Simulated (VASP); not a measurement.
Here is a VASP 6.6.1 calculation.

INCAR

```
SYSTEM = Ba2SrRe
PREC     = Accurate       ! precision mode
ENCUT    = 560            ! plane-wave cutoff, eV
EDIFF    = 1E-6           ! SCF threshold, eV
ISMEAR   = 0              ! smearing method
SIGMA    = 0.1            ! smearing width, eV
LREAL    = .FALSE.        ! projectors in reciprocal space
LASPH    = .TRUE.         ! aspherical terms in the spheres
NELM     = 200            ! most SCF steps
ALGO     = Normal         ! electronic algorithm
ISIF     = 2              ! what is computed and relaxed
LWAVE    = .FALSE.        ! write WAVECAR
LCHARG   = .TRUE.         ! write CHGCAR
ISPIN    = 2              ! spin polarisation
MAGMOM   = 0 0 0 1        ! initial moments
LORBIT   = 11             ! projections on sites
LMAXMIX  = 4              ! l up to which the mixer works
GGA      = PE             ! functional
LELF     = .TRUE.         ! ELF
LVHAR    = .TRUE.       
NBANDS   = 34             ! bands
GGA_COMPAT= .FALSE.
```

File KPOINTS:

```
Automatic mesh
0
G
  6 6 2
  0 0 0
```

Contents of POSCAR:

```
Ba2SrRe
1.0
    4.0174509325      0.0000000000      0.0000000000
   -2.0087254663      3.4792145660      0.0000000000
    0.0000000000      0.0000000000     12.0001137137
Ba Sr Re
2 1 1
Direct
    0.3333333333      0.6666666667      0.3225258172
    0.3333333333      0.6666666667      0.6774741828
    0.0000000000      0.0000000000      0.0000000000
    0.0000000000      0.0000000000      0.5000000000
```

Potentials or basis: VASP PAW PBE potentials, release 64 (Ba_sv, Sr_sv, Re_sv_GW).

Run with:

```bash
$ cat potpaw_PBE.64/Ba_sv/POTCAR potpaw_PBE.64/Sr_sv/POTCAR potpaw_PBE.64/Re_sv_GW/POTCAR > POTCAR
$ mpirun -np 1 vasp_std > vasp.out
```

Question: Predict the site moments.

Answer: Ba -0.00; Sr -0.00; Re +0.30 μB.

Question: Predict the net moment.

Answer: 0.34 μB per cell.

Forces in eV/Å, atoms in the order of the input:
```
Ba   0.000  0.000 -0.144
Ba   0.000  0.000  0.144
Sr   0.000  0.000  0.000
Re   0.000  0.000  0.000
```

Caveat: a moment this small can come from the mesh or the smearing.

The PBE single point behind this (4 atoms in its input) took 7.1 min of wall time on one MPI rank of Intel Xeon Platinum 8375C (Ice Lake). The host was shared with other jobs.
